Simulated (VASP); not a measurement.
# PtS2 (P1) in VASP: single point with PBEsol

Aim: the single point of PtS2 with PBEsol.

Everything below comes from runs of VASP 6.6.1. Logs are shortened: lines on timing, memory, paths and dates and some standing lists are left out, and cuts for length are marked.

## (1) The cell of the first run

The typed cell holds 12 atoms: a = 7.105 Å, b = 7.105 Å, c = 5.123 Å, α = 90.00°, β = 90.00°, γ = 120.00°.

## (2) Single point, PBEsol

INCAR

```
PREC = Accurate
ENCUT = 520
EDIFF = 1E-7
ISMEAR = -1
SIGMA = 0.086
LREAL = F
LASPH = T
NELM = 80
ALGO = Normal
ISIF = 2
LWAVE = F
LCHARG = F
GGA = PS
NBANDS = 56
```

KPOINTS

```
Automatic mesh
0
Gamma
  3 3 4
```

POSCAR

```
PtS2
1.0
    7.1052831617      0.0000000001      0.0000000000
   -3.5526415809      6.1533557190      0.0000000000
    0.0000000000      0.0000000000      5.1227110462
Pt S
4 8
Direct
    0.0036962719     -0.0062986770      0.0001557769
   -0.0125957194      0.4922798451      0.0090643410
    0.5068934473      0.0061800425     -0.0051224830
    0.4986729509      0.5065533576     -0.0105377796
    0.1901808944      0.3745067091      0.2586597191
    0.3527773399      0.1767380352      0.7625844918
    0.1705168673      0.8387301557      0.2359783695
    0.3064838915      0.6253929036      0.7396282878
    0.6623623091      0.3394791550      0.2681841680
    0.8376104472      0.1642770297      0.7926968676
    0.6663035144      0.8292840903      0.2202817980
    0.8340460260      0.6594130398      0.7611733250
```

Potentials or basis: VASP PAW PBE potentials, release 64 (Pt, S).

Run with:

```sh
cat potpaw_PBE.64/Pt/POTCAR potpaw_PBE.64/S/POTCAR > POTCAR
mpirun -np 1 vasp_std > vasp.out
```

OUTCAR:

```text
PREC = Accurate
   ENCUT = 520
   EDIFF = 1E-7
   ISMEAR = -1
   LREAL = F
   LASPH = T
   NELM = 80
   ISIF = 2
   GGA = PS

 ion  position               nearest neighbor table
   1  0.004  0.994  0.000-   7 2.32  10 2.33  11 2.36  12 2.39   6 2.47   5 2.69
   2  0.987  0.492  0.009-  10 2.30  12 2.35   5 2.37   9 2.40   8 2.41   7 2.43   3 3.43
   3  0.507  0.006  0.995-  10 2.28   6 2.33  11 2.37   7 2.41   9 2.48   8 2.68   2 3.43
   4  0.499  0.507  0.989-  11 2.31   8 2.32   6 2.34   5 2.35  12 2.37   9 2.49
   5  0.190  0.375  0.259-   4 2.35   2 2.37   1 2.69
   6  0.353  0.177  0.763-   3 2.33   4 2.34   1 2.47
   7  0.171  0.839  0.236-   1 2.32   3 2.41   2 2.43
   8  0.306  0.625  0.740-   4 2.32   2 2.41   3 2.68
   9  0.662  0.339  0.268-   2 2.40   3 2.48   4 2.49
  10  0.838  0.164  0.793-   3 2.28   2 2.30   1 2.33
  11  0.666  0.829  0.220-   4 2.31   1 2.36   3 2.37
  12  0.834  0.659  0.761-   2 2.35   4 2.37   1 2.39

  LATTYP: Found a hexagonal cell.
 ALAT       =     7.1052831617
 C/A-ratio  =     0.7209721175

  Lattice vectors:

 A1 = (   7.1052831617,   0.0000000001,   0.0000000000)
 A2 = (  -3.5526415809,   6.1533557190,   0.0000000000)
 A3 = (   0.0000000000,   0.0000000000,   5.1227110462)

Analysis of symmetry for initial positions (statically):
=====================================================================
 Subroutine PRICEL returns:
 Original cell was already a primitive cell.

 Routine SETGRP: Setting up the symmetry group for a
 hexagonal supercell.

 Subroutine GETGRP returns: Found  1 space group operations
 (whereof  1 operations were pure point group operations)
 out of a pool of 24 trial point group operations.

The static configuration has the point symmetry C_1 .

Analysis of symmetry for dynamics (positions and initial velocities):
=====================================================================
 Subroutine PRICEL returns:
 Original cell was already a primitive cell.

 Routine SETGRP: Setting up the symmetry group for a
 hexagonal supercell.

 Subroutine GETGRP returns: Found  1 space group operations
 (whereof  1 operations were pure point group operations)
 out of a pool of 24 trial point group operations.

[... 119 lines left out ...]
   NFREE  =      0    steps in history (QN), initial steepest desc. (CG)
   ISIF   =      2    stress and relaxation
   ISYM   =      2    0-nonsym 1-usesym 2-fastsym
   POTIM  = 0.5000    time-step for ionic-motion
   TEBEG  =    0.0;   TEEND  =   0.0 temperature during run
   PSTRESS=    0.0 pullay stress
   NELECT =      88.0000    total number of electrons
   NUPDOWN=      -1.0000    fix difference up-down
   EMIN   =  10.00;   EMAX   =-10.00  energy-range for DOS
   EFERMI =   0.00;   METHOD = LEGACY
   ISMEAR =    -1;   SIGMA  =   0.09  broadening in eV -4-tet -1-fermi 0-gaus
   EFERMI_NEDOS =   21; number of points for ismear=-14 and -15
   IALGO  =     38    algorithm
   IMIX   =      4    mixing-type and parameters
     AMIX     =   0.40;   BMIX     =  1.00
     AMIX_MAG =   1.60;   BMIX_MAG =  1.00
  volume/ion in A,a.u.               =      18.66       125.95
  Fermi-wavevector in a.u.,A,eV,Ry     =   1.199052  2.265879 19.561441  1.437725
  Thomas-Fermi vector in A             =   2.334925
   LORBIT       =      0    0 simple, 1 ext, 2 COOP (PROOUT), +10 PAW based schemes
   GGA     = PS    functional components
   LHFCALC =     F    Hartree Fock is set to
   AEXX    =    0.0000 exact exchange contribution
   IVDW    =     0    specifies the selected vdW correction
   LEPSILON=     F    determine dielectric tensor
   LRPA    =     F    only Hartree local field effects (RPA)
 non-spin polarized calculation
  energy-cutoff  :      520.00
  volume of cell :      223.97
 maximum number of plane-waves:      6042
 NGX is ok and might be reduce to    54

 number of electron      88.0000001 magnetization

 Free energy of the ion-electron system (eV)
  ---------------------------------------------------
  ext. energy  EPLUGINS =         0.00000000
  ---------------------------------------------------
  free energy    TOTEN  =       -66.87423849 eV

  energy without entropy =      -66.84174136  energy(sigma->0) =      -66.85798992

 E-fermi :   6.5742     XC(G=0): -10.7175

 val. band max:        6.4368805674   @ k =  -0.0000   0.3333   0.2500
 cond. band min:       6.6643562462   @ k =   0.3333   0.3333   0.0000
 fundamental gap:      0.2274756789
 Fermi energy:         6.5742402418

 k-point     1 :       0.0000    0.0000    0.0000
  band No.  band energies     occupation
      1      -8.8522      2.00000
      2      -7.1708      2.00000
      3      -7.0311      2.00000
      4      -6.9370      2.00000
      5      -6.7676      2.00000
      6      -6.5800      2.00000
[... 1110 lines left out ...]
     55      12.5215      0.00000
     56      13.1237      0.00000

------------------------ aborting loop because EDIFF is reached ----------------------------------------

  FORCE on cell =-STRESS in cart. coord.  units (eV):
  Direction    XX          YY          ZZ          XY          YZ          ZX
  --------------------------------------------------------------------------------------
  -------------------------------------------------------------------------------------
  Total        1.6012825     -0.0967215     -1.8095195     -0.9592394     -2.9714344      1.4284828
  in kB       11.4547409     -0.6918955    -12.9443599     -6.8618987    -21.2560939     10.2186219
  external PRESSURE =      -0.7271715 kB  Pullay stress =       0.0000000 kB

 VOLUME and BASIS-vectors are now :
 -----------------------------------------------------------------------------
  energy-cutoff  :      520.00
  volume of cell :      223.97
      direct lattice vectors                 reciprocal lattice vectors
     7.105283162  0.000000000  0.000000000     0.140740345  0.081256476  0.000000000
    -3.552641581  6.153355719  0.000000000    -0.000000000  0.162512952  0.000000000
     0.000000000  0.000000000  5.122711046     0.000000000  0.000000000  0.195209137

 POSITION                                       TOTAL-FORCE (eV/Angst)
 -----------------------------------------------------------------------------------
     -3.50400      6.11460      0.00080         0.011434      1.219030      0.212265
      5.26689      3.02917      0.04643         0.807119      0.988969      0.495772
      3.57967      0.03803      5.09647        -0.496297     -1.130190      0.857678
      1.74361      3.11700      5.06873         0.837388     -0.719776      0.769443
      0.02080      2.30447      1.32504        -0.148402     -1.811886     -0.598675
      1.87870      1.08753      3.90650        -0.949036     -0.618531      0.096667
     -1.76814      5.16101      1.20885         0.389650     -0.319881     -0.299592
     -0.04414      3.84827      3.78890        -0.290980      1.779219      0.462426
      3.50022      2.08894      1.37383         0.073499      0.015356     -1.063820
      5.36784      1.01086      4.06076         0.114959     -0.001941     -1.263333
      1.78813      5.10288      1.12844        -0.170119      0.508404      0.489016
      3.58348      4.05760      3.89927        -0.179215      0.091227     -0.157847
 -----------------------------------------------------------------------------------
    total drift:                                0.000005     -0.000052     -0.000128

  FREE ENERGIE OF THE ION-ELECTRON SYSTEM (eV)
  ---------------------------------------------------
  free  energy   TOTEN  =       -66.8742384853 eV

  energy  without entropy=      -66.8417413606  energy(sigma->0) =      -66.85798992
```

OSZICAR:

```text
N       E                     dE             d eps       ncg     rms          rms(c)
DAV:   1     0.526660303042E+03    0.52666E+03   -0.41266E+04  2128   0.142E+03
DAV:   2    -0.306504997068E+02   -0.55731E+03   -0.53582E+03  2496   0.279E+02
DAV:   3    -0.711798532463E+02   -0.40529E+02   -0.39214E+02  2552   0.721E+01
DAV:   4    -0.721818616708E+02   -0.10020E+01   -0.99882E+00  2496   0.127E+01
DAV:   5    -0.722095803272E+02   -0.27719E-01   -0.27708E-01  2616   0.201E+00    0.372E+01
DAV:   6    -0.679971848977E+02    0.42124E+01   -0.27957E+01  2256   0.317E+01    0.254E+01
DAV:   7    -0.670019424276E+02    0.99524E+00   -0.60463E+00  2216   0.155E+01    0.107E+01
DAV:   8    -0.669270568534E+02    0.74886E-01   -0.72104E-01  2448   0.374E+00    0.359E+00
DAV:   9    -0.668761233287E+02    0.50934E-01   -0.14411E-01  2336   0.286E+00    0.104E+00
DAV:  10    -0.668740445568E+02    0.20788E-02   -0.26928E-02  2432   0.901E-01    0.423E-01
DAV:  11    -0.668741344493E+02   -0.89892E-04   -0.22822E-03  2560   0.204E-01    0.280E-01
DAV:  12    -0.668742256092E+02   -0.91160E-04   -0.25358E-04  2688   0.673E-02    0.129E-01
DAV:  13    -0.668742339178E+02   -0.83086E-05   -0.13682E-04  2600   0.545E-02    0.325E-02
DAV:  14    -0.668742373641E+02   -0.34463E-05   -0.26471E-05  2440   0.274E-02    0.163E-02
DAV:  15    -0.668742381879E+02   -0.82375E-06   -0.45122E-06  2584   0.907E-03    0.924E-03
DAV:  16    -0.668742384192E+02   -0.23136E-06   -0.11385E-06  2552   0.526E-03    0.370E-03
DAV:  17    -0.668742384853E+02   -0.66110E-07   -0.24888E-07  1728   0.321E-03
   1 F= -.66874238E+02 E0= -.66857990E+02  d E =-.324971E-01
```

Wall time 3.6 min (1 thread of Intel Xeon Platinum 8488C (Sapphire Rapids), shared host); peak memory 0.43 GiB.

What came out:

```yaml
Free_energy: -66.8742 eV
Pressure: -0.1 GPa
Largest_force: 1.914 eV/Å
Band_gap_on_the_k_mesh: 0.23 eV (least direct gap 0.35 eV)
```

Forces on the atoms (eV/Å):
```
Pt   0.011  1.219  0.212
Pt   0.807  0.989  0.496
Pt  -0.496 -1.130  0.858
Pt   0.837 -0.720  0.769
S   -0.148 -1.812 -0.599
S   -0.949 -0.619  0.097
S    0.390 -0.320 -0.300
S   -0.291  1.779  0.462
S    0.073  0.015 -1.064
S    0.115 -0.002 -1.263
S   -0.170  0.508  0.489
S   -0.179  0.091 -0.158
```

Stress tensor (GPa, compression positive):
```
 1.15 -0.69  1.02
-0.69 -0.07 -2.13
 1.02 -2.13 -1.29
```

Caveat: the PAW data sets were made with another functional, which shifts forces and pressure a little; spin-orbit coupling is left out, which moves the levels of the heavy elements.
